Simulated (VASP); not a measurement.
# Si16C15 (a cell with a defect) in VASP: single point with PBE

Aim: the single point of Si16C15 (a cell with a defect) with PBE.

All numbers are computed with VASP 6.6.1; they aren't measurements. Logs are shortened: lines on timing, memory, paths and dates and some standing lists are left out, and cuts for length are marked.

### Step 1. The cell of the first run

The cell holds a defect, 31 atoms: a = 6.188 Å, b = 6.188 Å, c = 10.129 Å, α = 90.00°, β = 90.00°, γ = 120.00°.

### Step 2. Single point, PBE

INCAR

```
SYSTEM = Si16C15
  ALGO = Normal
  EDIFF = 1E-6
  ENCUT = 520
  GGA = PE
  GGA_COMPAT = .False.
  ISIF = 2
  ISMEAR = -1
  LASPH = .True.
  LCHARG = .False.
  LREAL = Auto
  LWAVE = .False.
  NBANDS = 83
  NELM = 120
  PREC = Accurate
  SIGMA = 0.01
```

KPOINTS

```
k-points
0
Gamma
  1 1 1
  0 0 0
```

POSCAR

```
Si16C15
1.0
    6.1879230300      0.0000000600      0.0000000000
   -3.0939615600      5.3588985100      0.0000000000
    0.0000000000      0.0000000000     10.1287833600
Si C
16 15
Direct
    0.3572071958      0.1945265387      0.9449398471
    0.1604197417      0.3263534450      0.4341191675
    0.0109911550     -0.0129201926      0.6739126268
   -0.0001967731     -0.0003030473      0.1835404050
    0.3268012284      0.6726708807      0.9455132625
    0.1681169745      0.8312682133      0.4326204682
    0.0049401033      0.4838046466      0.6793284796
   -0.0049670188      0.4983832023      0.1863693726
    0.8325785244      0.1669645261      0.9326538701
    0.6660360233      0.3332570969      0.4358320089
    0.5154363104     -0.0061645189      0.6791481025
    0.5011083702      0.0044535215      0.1863360024
    0.8049938747      0.6423118380      0.9450002690
    0.6730371431      0.8389306032      0.4340650643
    0.4882730240      0.5128880432      0.6796470766
    0.4929713531      0.5064428754      0.2002220729
    0.5969231625      0.4043103186      0.8121743459
    0.1540406179      0.3273497319      0.2487786450
    0.0036716201     -0.0043130132      0.4889532952
    0.0021592095     -0.0025607875     -0.0154027384
    0.3246016548      0.6743745891      0.7502029345
    0.1676289764      0.8318720688      0.2437741940
    0.0003167338      0.4980103644      0.4955844963
   -0.0055648204      0.4973430632     -0.0015825198
    0.8441021075      0.1552074457      0.7430201370
    0.6614558012      0.3380179634      0.2494847515
    0.5013610176     -0.0010496616      0.4954311709
    0.5021862709      0.0051277272     -0.0016454099
    0.6721234004      0.8453582301      0.2486985762
    0.4983866642      0.5009449171      0.4920237528
    0.4860769079      0.5133526910      0.0227738112
```

Potentials or basis: VASP PAW PBE potentials, release 64 (Si, C).

On the command line:

```sh
> cat potpaw_PBE.64/Si/POTCAR potpaw_PBE.64/C/POTCAR > POTCAR
> mpirun -np 1 vasp_gam > vasp.out
```

OUTCAR:

```text
SYSTEM = Si16C15
   EDIFF = 1E-6
   ENCUT = 520
   GGA = PE
   ISIF = 2
   ISMEAR = -1
   LASPH = .True.
   LREAL = Auto
   NELM = 120
   PREC = Accurate

 ion  position               nearest neighbor table
   1  0.357  0.195  0.945-  28 1.88  31 1.89  17 1.94  20 1.95  13 2.77   9 3.03  12 3.03   5 3.06
                            16 3.08   4 3.09   5 3.14
   2  0.160  0.326  0.434-  19 1.86  18 1.88  23 1.88  30 1.90  16 2.97   7 3.00  14 3.02   3 3.04
                            15 3.05  10 3.08   4 3.08   6 3.09   8 3.09   6 3.10  10 3.11
   3  0.011  0.987  0.674-  19 1.88  25 1.93   6 2.96  14 3.03   2 3.04  11 3.09   7 3.09  15 3.10
                             7 3.10  11 3.10  15 3.11
   4  1.000  1.000  0.184-  29 1.88  18 1.88  22 1.90  20 2.02  14 3.08   2 3.08  13 3.08   1 3.09
                            12 3.09   8 3.09  16 3.10  16 3.10   8 3.10  12 3.10   6 3.10   9 3.11
   5  0.327  0.673  0.946-  24 1.86  28 1.86  31 1.88  21 1.98  12 3.02   8 3.02   1 3.06  13 3.06
                             9 3.10   9 3.10  16 3.14  13 3.14   1 3.14
   6  0.168  0.831  0.433-  19 1.85  27 1.90  23 1.90  22 1.91   3 2.96   8 3.07  12 3.07  14 3.09
                             2 3.09  10 3.09  10 3.09   2 3.10  14 3.10   4 3.10  11 3.12   7 3.12
   7  0.005  0.484  0.679-  23 1.86  21 1.87  25 1.88  15 2.91   2 3.00  11 3.03  10 3.07   9 3.08
                             3 3.09   3 3.10   6 3.12
   8  0.995  0.498  0.186-  18 1.88  22 1.88  26 1.90  24 1.90   5 3.02  13 3.03  12 3.06  16 3.06
                             6 3.07  10 3.08   4 3.09   2 3.09   4 3.10   9 3.12  12 3.13  16 3.14
   9  0.833  0.167  0.933-  28 1.89  24 1.89  20 1.89  25 1.92  13 3.03   1 3.03   7 3.08  11 3.08
                             5 3.10   5 3.10   4 3.11  12 3.12   8 3.12
  10  0.666  0.333  0.436-  30 1.89  26 1.89  27 1.89  23 1.89  16 3.02   7 3.07  11 3.07  12 3.08
                            14 3.08   2 3.08   8 3.08   6 3.09   6 3.09   2 3.11  14 3.11  15 3.13
  11  0.515  0.994  0.679-  27 1.86  21 1.87  25 1.88  15 2.90  14 2.99   7 3.03  10 3.07   9 3.08
                             3 3.09   3 3.10   6 3.12
  12  0.501  0.004  0.186-  29 1.88  22 1.88  26 1.90  28 1.90   5 3.02   1 3.03   8 3.06  16 3.06
                             6 3.07  10 3.08   4 3.09  14 3.09   4 3.10   9 3.12   8 3.13  16 3.13
  13  0.805  0.642  0.945-  24 1.88  31 1.89  17 1.93  20 1.95   1 2.77   9 3.03   8 3.03   5 3.06
                            16 3.08   4 3.08   5 3.14
  14  0.673  0.839  0.434-  19 1.86  29 1.88  27 1.88  30 1.90  16 2.97  11 2.99   2 3.02   3 3.03
                            15 3.04  10 3.08   4 3.08   6 3.09  12 3.09   6 3.10  10 3.11
  15  0.488  0.513  0.680-  17 1.78  21 1.88  30 1.90  11 2.90   7 2.91  14 3.04   2 3.05   3 3.10
                             3 3.11  10 3.13
  16  0.493  0.506  0.200-  31 1.80  26 1.87  29 1.88  18 1.88  14 2.97   2 2.97  10 3.02   8 3.06
                            12 3.06  13 3.08   1 3.08   4 3.10   4 3.10  12 3.13   8 3.14   5 3.14
  17  0.597  0.404  0.812-  15 1.78  13 1.93   1 1.94
  18  0.154  0.327  0.249-   4 1.88   2 1.88   8 1.88  16 1.88
  19  0.004  0.996  0.489-   6 1.85  14 1.86   2 1.86   3 1.88
  20  0.002  0.997  0.985-   9 1.89   1 1.95  13 1.95   4 2.02
  21  0.325  0.674  0.750-  11 1.87   7 1.87  15 1.88   5 1.98
  22  0.168  0.832  0.244-   8 1.88  12 1.88   4 1.90   6 1.91
  23  0.000  0.498  0.496-   7 1.86   2 1.88  10 1.89   6 1.90
  24  0.994  0.497  0.998-   5 1.86  13 1.88   9 1.89   8 1.90
  25  0.844  0.155  0.743-   7 1.88  11 1.88   9 1.92   3 1.93
  26  0.661  0.338  0.249-  16 1.87  10 1.89   8 1.90  12 1.90
  27  0.501  0.999  0.495-  11 1.86  14 1.88  10 1.89   6 1.90
  28  0.502  0.005  0.998-   5 1.86   1 1.88   9 1.89  12 1.90
  29  0.672  0.845  0.249-   4 1.88  14 1.88  12 1.88  16 1.88
  30  0.498  0.501  0.492-  10 1.89   2 1.90  15 1.90  14 1.90
  31  0.486  0.513  0.023-  16 1.80   5 1.88   1 1.89  13 1.89

  LATTYP: Found a hexagonal cell.
 ALAT       =     6.1879230300
 C/A-ratio  =     1.6368631786

  Lattice vectors:

 A1 = (   6.1879230300,   0.0000000600,   0.0000000000)
 A2 = (  -3.0939615600,   5.3588985100,   0.0000000000)
 A3 = (   0.0000000000,   0.0000000000,  10.1287833600)

Analysis of symmetry for initial positions (statically):
=====================================================================
 Subroutine PRICEL returns:
 Original cell was already a primitive cell.

 Routine SETGRP: Setting up the symmetry group for a
 hexagonal supercell.

 Subroutine GETGRP returns: Found  1 space group operations
 (whereof  1 operations were pure point group operations)
 out of a pool of 24 trial point group operations.

The static configuration has the point symmetry C_1 .

Analysis of symmetry for dynamics (positions and initial velocities):
=====================================================================
 Subroutine PRICEL returns:
 Original cell was already a primitive cell.

 Routine SETGRP: Setting up the symmetry group for a
 hexagonal supercell.

 Subroutine GETGRP returns: Found  1 space group operations
 (whereof  1 operations were pure point group operations)
 out of a pool of 24 trial point group operations.

The dynamic configuration has the point symmetry C_1 .

 Subroutine INISYM returns: Found  1 space group operations
 (whereof  1 operations are pure point group operations),
 and found     1 'primitive' translations

----------------------------------------------------------------------------------------

                                     Primitive cell

  volume of cell :     335.8750

  direct lattice vectors                    reciprocal lattice vectors
     6.187923030  0.000000060  0.000000000     0.161605112  0.093302757  0.000000000
    -3.093961560  5.358898510  0.000000000    -0.000000002  0.186605511  0.000000000
     0.000000000  0.000000000 10.128783360     0.000000000  0.000000000  0.098728541

  length of vectors
     6.187923030  6.187923026 10.128783360     0.186605511  0.186605511  0.098728541

  position of ions in fractional coordinates (direct lattice)
     0.357207196  0.194526539  0.944939847
     0.160419742  0.326353445  0.434119168
     0.010991155  0.987079807  0.673912627
     0.999803227  0.999696953  0.183540405
     0.326801228  0.672670881  0.945513263
     0.168116975  0.831268213  0.432620468
[... 23 lines left out ...]
     0.498386664  0.500944917  0.492023753
     0.486076908  0.513352691  0.022773811

  ion indices of the primitive-cell ions
   primitive index   ion index
                 1           1
                 2           2
                 3           3
                 4           4
                 5           5
                 6           6
[... 23 lines left out ...]
                30          30
                31          31

----------------------------------------------------------------------------------------

 KPOINTS: k-points

Automatic generation of k-mesh.
 Grid dimensions read from file:
 generate k-points for:    1    1    1

 Generating k-lattice:

  Cartesian coordinates                     Fractional coordinates (reciprocal lattice)
     0.161605112  0.093302757  0.000000000     1.000000000  0.000000000  0.000000000
    -0.000000002  0.186605511  0.000000000     0.000000000  1.000000000  0.000000000
     0.000000000  0.000000000  0.098728541     0.000000000  0.000000000  1.000000000

  Length of vectors
     0.186605511  0.186605511  0.098728541

  Shift w.r.t. Gamma in fractional coordinates (k-lattice)
     0.000000000  0.000000000  0.000000000

 Subroutine IBZKPT returns following result:
 ===========================================

 Found      1 irreducible k-points:

 Following reciprocal coordinates:
            Coordinates               Weight
  0.000000  0.000000  0.000000      1.000000
   k-points           NKPTS =      1   k-points in BZ     NKDIM =      1   number of bands    NBANDS=     83
   number of dos      NEDOS =    301   number of ions     NIONS =     31
   total plane-waves  NPLWV = 184320
   dimension x,y,z NGX =    48 NGY =   48 NGZ =   80
   dimension x,y,z NGXF=    96 NGYF=   96 NGZF=  160
   ions per type =              16  15
   NGX,Y,Z   is equivalent  to a cutoff of  12.90, 12.90, 13.13 a.u.
   NGXF,Y,Z  is equivalent  to a cutoff of  25.79, 25.79, 26.26 a.u.
 SYSTEM =  Si16C15
   PREC   = accura    normal or accurate (medium, high low for compatibility)
   ISTART =      0    job   : 0-new  1-cont  2-samecut
   ICHARG =      2    charge: 1-file 2-atom 10-const
   ISPIN  =      1    spin polarized calculation?
   LNONCOLLINEAR =      F non collinear calculations
   LSORBIT =      F    spin-orbit coupling
   LASPH  =      T    aspherical Exc in radial PAW
   ENCUT  =  520.0 eV  38.22 Ry    6.18 a.u.  11.51 11.51 18.83*2*pi/ulx,y,z
   NELM   =    120;   NELMIN=  2; NELMDL= -5     # of ELM steps
   EDIFF  = 0.1E-05   stopping-criterion for ELM
   LREAL  =      T    real-space projection
   EDIFFG = 0.1E-04   stopping-criterion for IOM
   NSW    =      0    number of steps for IOM
   IBRION =     -1    ionic relax: 0-MD 1-quasi-New 2-CG
   NFREE  =      0    steps in history (QN), initial steepest desc. (CG)
   ISIF   =      2    stress and relaxation
   ISYM   =      2    0-nonsym 1-usesym 2-fastsym
   POTIM  = 0.5000    time-step for ionic-motion
   TEBEG  =    0.0;   TEEND  =   0.0 temperature during run
   PSTRESS=    0.0 pullay stress
   NELECT =     124.0000    total number of electrons
   NUPDOWN=      -1.0000    fix difference up-down
   EMIN   =  10.00;   EMAX   =-10.00  energy-range for DOS
   EFERMI =   0.00;   METHOD = LEGACY
   ISMEAR =    -1;   SIGMA  =   0.01  broadening in eV -4-tet -1-fermi 0-gaus
   EFERMI_NEDOS =   21; number of points for ismear=-14 and -15
   IALGO  =     38    algorithm
   IMIX   =      4    mixing-type and parameters
     AMIX     =   0.40;   BMIX     =  1.00
     AMIX_MAG =   1.60;   BMIX_MAG =  1.00
  volume/ion in A,a.u.               =      10.83        73.12
  Fermi-wavevector in a.u.,A,eV,Ry     =   1.174418  2.219329 18.765950  1.379258
  Thomas-Fermi vector in A             =   2.310816
   LORBIT       =      0    0 simple, 1 ext, 2 COOP (PROOUT), +10 PAW based schemes
   GGA     = PE    functional components
   LHFCALC =     F    Hartree Fock is set to
   AEXX    =    0.0000 exact exchange contribution
   IVDW    =     0    specifies the selected vdW correction
   LEPSILON=     F    determine dielectric tensor
   LRPA    =     F    only Hartree local field effects (RPA)
 non-spin polarized calculation
  energy-cutoff  :      520.00
  volume of cell :      335.88
 maximum number of plane-waves:      4519
 NGX is ok and might be reduce to    48

 number of electron     124.0000000 magnetization

 Free energy of the ion-electron system (eV)
  ---------------------------------------------------
  ext. energy  EPLUGINS =         0.00000000
  ---------------------------------------------------
  free energy    TOTEN  =      -209.69773653 eV

  energy without entropy =     -209.69773653  energy(sigma->0) =     -209.69773653

 E-fermi :   8.8306     XC(G=0): -11.1514

 val. band max:        8.5351867470   @ k =   0.0000   0.0000   0.0000
 cond. band min:      10.0293773878   @ k =   0.0000   0.0000   0.0000
 fundamental gap:      1.4941906408
 Fermi energy:         8.8305868257

 k-point     1 :       0.0000    0.0000    0.0000
  band No.  band energies     occupation
      1      -7.4410      2.00000
      2      -6.3805      2.00000
      3      -6.0324      2.00000
      4      -4.2651      2.00000
      5      -4.1254      2.00000
      6      -4.0889      2.00000
[... 66 lines left out ...]
     73      12.3861      0.00000
     74      12.6915      0.00000
 [bands above 74 left out]

------------------------ aborting loop because EDIFF is reached ----------------------------------------

  FORCE on cell =-STRESS in cart. coord.  units (eV):
  Direction    XX          YY          ZZ          XY          YZ          ZX
  --------------------------------------------------------------------------------------
  -------------------------------------------------------------------------------------
  Total       12.1352923      8.0708971      5.3651660     -3.7401990      0.5787449     -0.8606632
  in kB       57.8872747     38.4994630     25.5926954    -17.8413442      2.7607053     -4.1055006
  external PRESSURE =      40.6598111 kB  Pullay stress =       0.0000000 kB

 VOLUME and BASIS-vectors are now :
 -----------------------------------------------------------------------------
  energy-cutoff  :      520.00
  volume of cell :      335.88
      direct lattice vectors                 reciprocal lattice vectors
     6.187923030  0.000000060  0.000000000     0.161605112  0.093302757  0.000000000
    -3.093961560  5.358898510  0.000000000    -0.000000002  0.186605511  0.000000000
     0.000000000  0.000000000 10.128783360     0.000000000  0.000000000  0.098728541

 POSITION                                       TOTAL-FORCE (eV/Angst)
 -----------------------------------------------------------------------------------
      1.60851      1.04245      9.57109         0.017146      0.002181      0.011942
     -0.01706      1.74889      4.39710         0.003005     -0.000401      0.015464
     -2.98597      5.28966      6.82592         0.005955      0.008450     -0.009432
      3.09368      5.35727      1.85904         0.004494     -0.001370     -0.003308
     -0.05900      3.60477      9.57690         0.001905     -0.000409     -0.007013
     -1.53162      4.45468      4.38192        -0.003461      0.000444      0.003712
[... 23 lines left out ...]
      1.53407      2.68451      4.98360        -0.002126      0.010407     -0.025857
      1.41951      2.75101      0.23067         0.008687     -0.007518     -0.015311
 -----------------------------------------------------------------------------------
    total drift:                               -0.005213      0.002025      0.033194

  FREE ENERGIE OF THE ION-ELECTRON SYSTEM (eV)
  ---------------------------------------------------
  free  energy   TOTEN  =      -209.6977365255 eV

  energy  without entropy=     -209.6977365255  energy(sigma->0) =     -209.69773653
```

Wall time 40 s (1 thread of Intel Xeon 8481C, shared host); peak memory 0.4 GiB.

Results:

```
Free energy            : -209.6977 eV
Pressure               : 4.1 GPa
Largest force          : 0.041 eV/Å
Band gap on the k mesh : 1.49 eV
```

Forces in eV/Å, atoms in the order of the input:
```
Si   0.017  0.002  0.012
Si   0.003  0.000  0.015
Si   0.006  0.008 -0.009
Si   0.004 -0.001 -0.003
Si   0.002  0.000 -0.007
Si  -0.003  0.000  0.004
Si  -0.005 -0.015 -0.012
Si   0.002 -0.004 -0.002
Si  -0.006  0.003 -0.007
Si   0.006 -0.001  0.008
Si   0.006 -0.006 -0.016
Si   0.003  0.000  0.000
Si   0.018  0.017  0.033
Si   0.005 -0.002  0.007
Si  -0.005 -0.006 -0.026
Si  -0.007  0.003  0.012
C   -0.013 -0.023  0.005
C    0.008  0.011 -0.003
C   -0.015  0.007 -0.022
C   -0.006  0.002  0.006
C   -0.006  0.005  0.018
C    0.000  0.001  0.000
C   -0.009  0.006  0.007
C    0.005  0.008  0.005
C    0.004 -0.003  0.034
C   -0.003  0.000 -0.016
C   -0.008 -0.001  0.005
C   -0.003 -0.007 -0.002
C   -0.006 -0.008 -0.006
C   -0.002  0.010 -0.026
C    0.009 -0.008 -0.015
```

Caveat: the k points lie up to 1.17 Å⁻¹ apart, too coarse for converged energies, forces and pressures.
